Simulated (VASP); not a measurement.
Wanted: the native input for a VASP 6.6.1 run.

* Task: single point
* Functional: PBEsol
* Potentials or basis: VASP PAW PBE potentials, release 64 (Ga_d, P, As)
* Cutoff: 520 eV
* k mesh: 8 × 8 × 8
* Occupations: fermi-dirac, width 0.02 eV
* Spin: no spin polarisation
* Dipole correction: no
* Further INCAR settings: ALGO = Normal; EDIFF = 1e-06; NBANDS = 26

The structure of Ga2AsP lies in POSCAR:

```
Ga2AsP
1.0
    1.9611611627      1.1322769252      6.4077655030
   -1.9611611627      1.1322769252      6.4077655030
    0.0000000000     -2.2645538504      6.4077655030
Ga P As
2 1 1
Direct
    0.9975048382      0.9975048382      0.9975048382
    0.5025632547      0.5025632547      0.5025632547
    0.6251139113      0.6251139113      0.6251139113
    0.1248179858      0.1248179858      0.1248179858
```

One way to write it, as run:

INCAR

```
SYSTEM = Ga2AsP
ALGO = Normal
EDIFF = 1E-6
ENCUT = 520
GGA = PS
ISIF = 2
ISMEAR = -1
LASPH = .True.
LCHARG = .False.
LREAL = .False.
LWAVE = .False.
NBANDS = 26
NELM = 100
PREC = Accurate
SIGMA = 0.02
```

KPOINTS

```
k-points
0
Gamma
  8 8 8
  0 0 0
```

Potentials or basis: VASP PAW PBE potentials, release 64 (Ga_d, P, As).

Command:

```sh
$ cat potpaw_PBE.64/Ga_d/POTCAR potpaw_PBE.64/P/POTCAR potpaw_PBE.64/As/POTCAR > POTCAR
$ mpirun -np 1 vasp_std > vasp.out
```

It gave:

The pressure is 0.1 GPa. The largest force is 0.019 eV/Å. The band gap on the k mesh is 0.96 eV.

Caveat: the PAW data sets were made with another functional, which shifts forces and pressure a little.

Wall time 4.6 min on 1 thread of Intel(R) Xeon(R) 6975P-C (Granite Rapids), with other jobs on the host, peak memory 0.47 GiB.
